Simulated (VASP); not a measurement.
# PtS2 in VASP: single point with PBE+D3(BJ)

Aim: the single point of PtS2 with PBE+D3(BJ).

All numbers are computed with VASP 6.6.1; they aren't measurements. Logs are shortened: lines on timing, memory, paths and dates and some standing lists are left out, and cuts for length are marked.

### 1 The cell of the first run

The cell holds a slab with vacuum, 3 atoms: a = 3.428 Å, b = 3.428 Å, c = 23.169 Å, α = 90.00°, β = 90.00°, γ = 120.00°.

### 2 Single point, PBE+D3(BJ)

Input file INCAR:

```
PREC     = Accurate       # precision mode
ENCUT    = 400            # plane-wave cutoff, eV
EDIFF    = 1E-6           # SCF threshold, eV
ISMEAR   = 0              # smearing method
SIGMA    = 0.1            # smearing width, eV
LREAL    = F              # projectors in reciprocal space
LASPH    = T              # aspherical terms in the spheres
NELM     = 120            # most SCF steps
ALGO     = Normal         # electronic algorithm
ISIF     = 2              # what is computed and relaxed
LWAVE    = F              # write WAVECAR
LCHARG   = F              # write CHGCAR
LDIPOL   = T            
IDIPOL   = 3            
DIPOL    = 0.5 0.5 0.255
GGA      = PE             # functional
IVDW     = 12             # dispersion correction
NBANDS   = 18             # bands
GGA_COMPAT= F            
NELMDL   = -8
```

Input file KPOINTS:

```
Automatic mesh
0
Gamma
  12 12 1
```

Input file POSCAR:

```
PtS2
1.0
    3.4284631107      0.0000000000      0.0000000000
   -1.7142315553      2.9691361498      0.0000000000
    0.0000000000      0.0000000000     23.1690080677
Pt S
1 2
Direct
    0.0000000000      0.0000000000      0.2553951382
    0.3333333333      0.6666666667      0.3165653019
    0.3333333333      0.6666666667      0.1942249745
```

Potentials or basis: VASP PAW PBE potentials, release 64 (Pt, S).

Run with:

```console
> cat potpaw_PBE.64/Pt/POTCAR potpaw_PBE.64/S/POTCAR > POTCAR
> mpirun -np 1 vasp_std > vasp.out
```

OUTCAR:

```text
PREC = Accurate
   ENCUT = 400
   EDIFF = 1E-6
   ISMEAR = 0
   LREAL = F
   LASPH = T
   NELM = 120
   ISIF = 2
   GGA = PE
   IVDW = 12
   NELMDL = -8
 IVDW          = 12

 ion  position               nearest neighbor table
   1  0.000  0.000  0.255-   2 2.43   3 2.43   2 2.43   3 2.43   2 2.43   3 2.43
   2  0.333  0.667  0.317-   1 2.43   1 2.43   1 2.43
   3  0.333  0.667  0.194-   1 2.43   1 2.43   1 2.43

  LATTYP: Found a hexagonal cell.
 ALAT       =     3.4284631107
 C/A-ratio  =     6.7578408516

  Lattice vectors:

 A1 = (   3.4284631107,   0.0000000000,   0.0000000000)
 A2 = (  -1.7142315553,   2.9691361498,   0.0000000000)
 A3 = (   0.0000000000,   0.0000000000,  23.1690080677)

Analysis of symmetry for initial positions (statically):
=====================================================================
 Subroutine PRICEL returns:
 Original cell was already a primitive cell.

 Routine SETGRP: Setting up the symmetry group for a
 hexagonal supercell.

 Subroutine GETGRP returns: Found 12 space group operations
 (whereof  6 operations were pure point group operations)
 out of a pool of 24 trial point group operations.

The static configuration has the point symmetry C_3v.
 The point group associated with its full space group is D_3h.

Analysis of symmetry for dynamics (positions and initial velocities):
=====================================================================
 Subroutine PRICEL returns:
 Original cell was already a primitive cell.

 Routine SETGRP: Setting up the symmetry group for a
 hexagonal supercell.

 Subroutine GETGRP returns: Found 12 space group operations
 (whereof  6 operations were pure point group operations)
 out of a pool of 24 trial point group operations.

The dynamic configuration has the point symmetry C_3v.
 The point group associated with its full space group is D_3h.

 Subroutine INISYM returns: Found 12 space group operations
 (whereof  6 operations are pure point group operations),
 and found     1 'primitive' translations

----------------------------------------------------------------------------------------

                                     Primitive cell

  volume of cell :     235.8506

  direct lattice vectors                    reciprocal lattice vectors
     3.428463111  0.000000000  0.000000000     0.291675881  0.168399149  0.000000000
    -1.714231555  2.969136150  0.000000000     0.000000000  0.336798297  0.000000000
     0.000000000  0.000000000 23.169008068     0.000000000  0.000000000  0.043161105

  length of vectors
     3.428463111  3.428463111 23.169008068     0.336798297  0.336798297  0.043161105

  position of ions in fractional coordinates (direct lattice)
     0.000000000  0.000000000  0.255395138
     0.333333333  0.666666667  0.316565302
     0.333333333  0.666666667  0.194224975

  ion indices of the primitive-cell ions
   primitive index   ion index
                 1           1
                 2           2
                 3           3

----------------------------------------------------------------------------------------

 KPOINTS: Automatic mesh

Automatic generation of k-mesh.
 Grid dimensions read from file:
 generate k-points for:   12   12    1

 Generating k-lattice:

  Cartesian coordinates                     Fractional coordinates (reciprocal lattice)
     0.024306323  0.014033262  0.000000000     0.083333333 -0.000000000  0.000000000
     0.000000000  0.028066525  0.000000000     0.000000000  0.083333333  0.000000000
     0.000000000  0.000000000  0.043161105     0.000000000  0.000000000  1.000000000

  Length of vectors
     0.028066525  0.028066525  0.043161105

  Shift w.r.t. Gamma in fractional coordinates (k-lattice)
     0.000000000  0.000000000  0.000000000

 Subroutine IBZKPT returns following result:
 ===========================================

 Found     19 irreducible k-points:

 Following reciprocal coordinates:
            Coordinates               Weight
  0.000000  0.000000  0.000000      1.000000
  0.083333  0.000000  0.000000      6.000000
  0.166667  0.000000  0.000000      6.000000
  0.250000  0.000000  0.000000      6.000000
  0.333333 -0.000000  0.000000      6.000000
  0.416667  0.000000  0.000000      6.000000
[... 11 lines left out ...]
  0.333333  0.250000  0.000000     12.000000
  0.333333  0.333333  0.000000      2.000000
   k-points           NKPTS =     19   k-points in BZ     NKDIM =     19   number of bands    NBANDS=     18
   number of dos      NEDOS =    301   number of ions     NIONS =      3
   total plane-waves  NPLWV =  92160
   dimension x,y,z NGX =    24 NGY =   24 NGZ =  160
   dimension x,y,z NGXF=    48 NGYF=   48 NGZF=  320
   ions per type =               1   2
   NGX,Y,Z   is equivalent  to a cutoff of  11.64, 11.64, 11.48 a.u.
   NGXF,Y,Z  is equivalent  to a cutoff of  23.28, 23.28, 22.96 a.u.
 SYSTEM =  unknown system
   PREC   = accura    normal or accurate (medium, high low for compatibility)
   ISTART =      0    job   : 0-new  1-cont  2-samecut
   ICHARG =      2    charge: 1-file 2-atom 10-const
   ISPIN  =      1    spin polarized calculation?
   LNONCOLLINEAR =      F non collinear calculations
   LSORBIT =      F    spin-orbit coupling
   LASPH  =      T    aspherical Exc in radial PAW
   ENCUT  =  400.0 eV  29.40 Ry    5.42 a.u.   5.59  5.59 37.78*2*pi/ulx,y,z
   NELM   =    120;   NELMIN=  2; NELMDL= -8     # of ELM steps
   EDIFF  = 0.1E-05   stopping-criterion for ELM
   LREAL  =      F    real-space projection
   EDIFFG = 0.1E-04   stopping-criterion for IOM
   NSW    =      0    number of steps for IOM
   IBRION =     -1    ionic relax: 0-MD 1-quasi-New 2-CG
   NFREE  =      0    steps in history (QN), initial steepest desc. (CG)
   ISIF   =      2    stress and relaxation
   ISYM   =      2    0-nonsym 1-usesym 2-fastsym
   POTIM  = 0.5000    time-step for ionic-motion
   TEBEG  =    0.0;   TEEND  =   0.0 temperature during run
   PSTRESS=    0.0 pullay stress
   NELECT =      22.0000    total number of electrons
   NUPDOWN=      -1.0000    fix difference up-down
   EMIN   =  10.00;   EMAX   =-10.00  energy-range for DOS
   EFERMI =   0.00;   METHOD = LEGACY
   ISMEAR =     0;   SIGMA  =   0.10  broadening in eV -4-tet -1-fermi 0-gaus
   EFERMI_NEDOS =   21; number of points for ismear=-14 and -15
   IALGO  =     38    algorithm
   IMIX   =      4    mixing-type and parameters
     AMIX     =   0.40;   BMIX     =  1.00
     AMIX_MAG =   1.60;   BMIX_MAG =  1.00
  volume/ion in A,a.u.               =      78.62       530.53
  Fermi-wavevector in a.u.,A,eV,Ry     =   0.742455  1.403036  7.500065  0.551239
  Thomas-Fermi vector in A             =   1.837337
   LORBIT       =      0    0 simple, 1 ext, 2 COOP (PROOUT), +10 PAW based schemes
   GGA     = PE    functional components
   LHFCALC =     F    Hartree Fock is set to
   AEXX    =    0.0000 exact exchange contribution
   IVDW    =    12    specifies the selected vdW correction
   LEPSILON=     F    determine dielectric tensor
   LRPA    =     F    only Hartree local field effects (RPA)
 non-spin polarized calculation
 Gauss-broadening in eV      SIGMA  =   0.10
  energy-cutoff  :      400.00
  volume of cell :      235.85
 maximum number of plane-waves:      4347
 NGX is ok and might be reduce to    24
   NGX = 11   NGY = 11   NGZ = 75

 number of electron      22.0000004 magnetization

 dipolmoment           0.000000      0.000000     -0.000018 electrons x Angstroem

 Free energy of the ion-electron system (eV)
  ---------------------------------------------------
  ext. energy  EPLUGINS =         0.00000000
  ---------------------------------------------------
  free energy    TOTEN  =       -13.65575768 eV

  energy without entropy =      -13.64842725  energy(sigma->0) =      -13.65209247

 E-fermi :  -2.3316     XC(G=0):  -3.0625

 val. band max:       -2.3940149086   @ k =   0.1667   0.0000   0.0000
 cond. band min:      -2.3095667217   @ k =   0.2500   0.0000   0.0000
 fundamental gap:      0.0844481869
 Fermi energy:        -2.3315949997

 k-point     1 :       0.0000    0.0000    0.0000
  band No.  band energies     occupation
      1     -17.5647      2.00000
      2     -15.6736      2.00000
      3      -9.1099      2.00000
      4      -7.7100      2.00000
      5      -7.7100      2.00000
      6      -7.0072      2.00000
[... 10 lines left out ...]
     17       2.9717      0.00000
     18       3.7283      0.00000

 k-point     2 :       0.0833    0.0000    0.0000
  band No.  band energies     occupation
      1     -17.4883      2.00000
      2     -15.6453      2.00000
      3      -9.0288      2.00000
      4      -7.8200      2.00000
      5      -7.6295      2.00000
      6      -7.0830      2.00000
[... 10 lines left out ...]
     17       3.0876      0.00000
     18       3.8597      0.00000

 k-point     3 :       0.1667    0.0000    0.0000
  band No.  band energies     occupation
      1     -17.2713      2.00000
      2     -15.5659      2.00000
      3      -8.8343      2.00000
      4      -8.0631      2.00000
      5      -7.3956      2.00000
      6      -7.2726      2.00000
[... 10 lines left out ...]
     17       3.4258      0.00000
     18       4.2133      0.00000

 k-point     4 :       0.2500    0.0000    0.0000
  band No.  band energies     occupation
      1     -16.9519      2.00000
      2     -15.4521      2.00000
      3      -8.8117      2.00000
      4      -8.1029      2.00000
      5      -7.5071      2.00000
      6      -7.4941      2.00000
[... 10 lines left out ...]
     17       3.9415      0.00000
     18       4.5467      0.00000

 k-point     5 :       0.3333   -0.0000    0.0000
  band No.  band energies     occupation
      1     -16.5994      2.00000
      2     -15.3311      2.00000
      3      -9.0779      2.00000
      4      -7.8889      2.00000
      5      -7.7184      2.00000
      6      -7.7096      2.00000
[... 10 lines left out ...]
     17       4.6490      0.00000
     18       4.8826      0.00000

 k-point     6 :       0.4167    0.0000    0.0000
  band No.  band energies     occupation
      1     -16.3142      2.00000
      2     -15.2374      2.00000
      3      -9.3174      2.00000
      4      -7.8709      2.00000
      5      -7.8614      2.00000
      6      -7.8560      2.00000
[... 202 lines left out ...]
 k-point    16 :       0.4167    0.1667    0.0000
  band No.  band energies     occupation
      1     -16.1191      2.00000
      2     -15.1612      2.00000
      3      -9.1220      2.00000
      4      -8.7043      2.00000
      5      -7.8211      2.00000
      6      -6.9854      2.00000
[... 10 lines left out ...]
     17       5.5047      0.00000
     18       5.6086      0.00000

 k-point    17 :       0.2500    0.2500    0.0000
  band No.  band energies     occupation
      1     -16.2204      2.00000
      2     -15.1915      2.00000
      3      -8.9672      2.00000
      4      -8.6972      2.00000
      5      -7.6421      2.00000
      6      -6.8900      2.00000
[... 10 lines left out ...]
     17       5.1382      0.00000
     18       6.0576      0.00000

 k-point    18 :       0.3333    0.2500    0.0000
  band No.  band energies     occupation
      1     -16.0708      2.00000
      2     -15.1369      2.00000
      3      -8.9114      2.00000
      4      -8.8738      2.00000
      5      -7.6722      2.00000
      6      -6.9467      2.00000
[... 10 lines left out ...]
     17       5.9315      0.00000
     18       6.3718      0.00000

 k-point    19 :       0.3333    0.3333    0.0000
  band No.  band energies     occupation
      1     -16.0171      2.00000
      2     -15.1149      2.00000
      3      -9.0226      2.00000
      4      -8.7109      2.00000
      5      -7.4681      2.00000
      6      -7.4355      2.00000
[... 10 lines left out ...]
     17       6.6653      0.00000
     18       6.7514      0.00000

------------------------ aborting loop because EDIFF is reached ----------------------------------------

 vacuum level on the upper side and lower side of the slab       (xc-potential included)        -0.265        -0.266

 Edisp (eV)   -0.85301

 E8    (eV) :    -0.3658

  FORCE on cell =-STRESS in cart. coord.  units (eV):
  Direction    XX          YY          ZZ          XY          YZ          ZX
  --------------------------------------------------------------------------------------
  -------------------------------------------------------------------------------------
  Total      -0.10582    -0.10582    -0.18294    -0.00000     0.00000     0.00000
  in kB      -0.71885    -0.71885    -1.24276    -0.00000     0.00000     0.00000
  external pressure =       -0.89 kB  Pullay stress =        0.00 kB

 VOLUME and BASIS-vectors are now :
 -----------------------------------------------------------------------------
  energy-cutoff  :      400.00
  volume of cell :      235.85
      direct lattice vectors                 reciprocal lattice vectors
     3.428463111  0.000000000  0.000000000     0.291675881  0.168399149  0.000000000
    -1.714231555  2.969136150  0.000000000     0.000000000  0.336798297  0.000000000
     0.000000000  0.000000000 23.169008068     0.000000000  0.000000000  0.043161105

 POSITION                                       TOTAL-FORCE (eV/Angst)
 -----------------------------------------------------------------------------------
      0.00000      0.00000      5.91725         0.000000      0.000000      0.000000
     -0.00000      1.97942      7.33450         0.000000     -0.000000     -0.059097
     -0.00000      1.97942      4.50000        -0.000000     -0.000000      0.059097
 -----------------------------------------------------------------------------------
    total drift:                                0.000000     -0.000000     -0.000236

  FREE ENERGIE OF THE ION-ELECTRON SYSTEM (eV)
  ---------------------------------------------------
  free  energy   TOTEN  =       -14.5087646813 eV

  energy  without entropy=      -14.5014342448  energy(sigma->0) =      -14.50509946

 vacuum level on the upper side and lower side of the slab         2.604         2.603
```

Run time: 56 s. Hardware: 1 thread of Intel Xeon (Emerald Rapids), shared host; peak memory 0.3 GiB.

What came out:

```yaml
Free_energy: -14.5088 eV
Largest_force: 0.059 eV/Å
Band_gap_on_the_k_mesh: zero (bands 11 and 12 overlap by 0.64 eV)
Dispersion_energy_per_atom: -0.284 eV
```

Forces on the atoms (eV/Å):
```
Pt   0.000  0.000  0.000
S    0.000  0.000 -0.059
S    0.000  0.000  0.059
```

Levels at points of the mesh, in eV from the Fermi level:
| k point | band 9 | band 10 | band 11 | band 12 | band 13 | band 14 |
| --- | --- | --- | --- | --- | --- | --- |
| (0.00, 0.00, 0.00) | -1.84 | 0.35 | 0.35 | 0.72 | 0.72 | 3.26 |
| (0.50, 0.00, 0.00) | -2.83 | -1.93 | -1.57 | 1.09 | 1.39 | 3.55 |

Caveat: spin-orbit coupling is left out, which moves the levels of the heavy elements.

The gap in the log of VASP goes by the Fermi energy; the results here count the filled bands.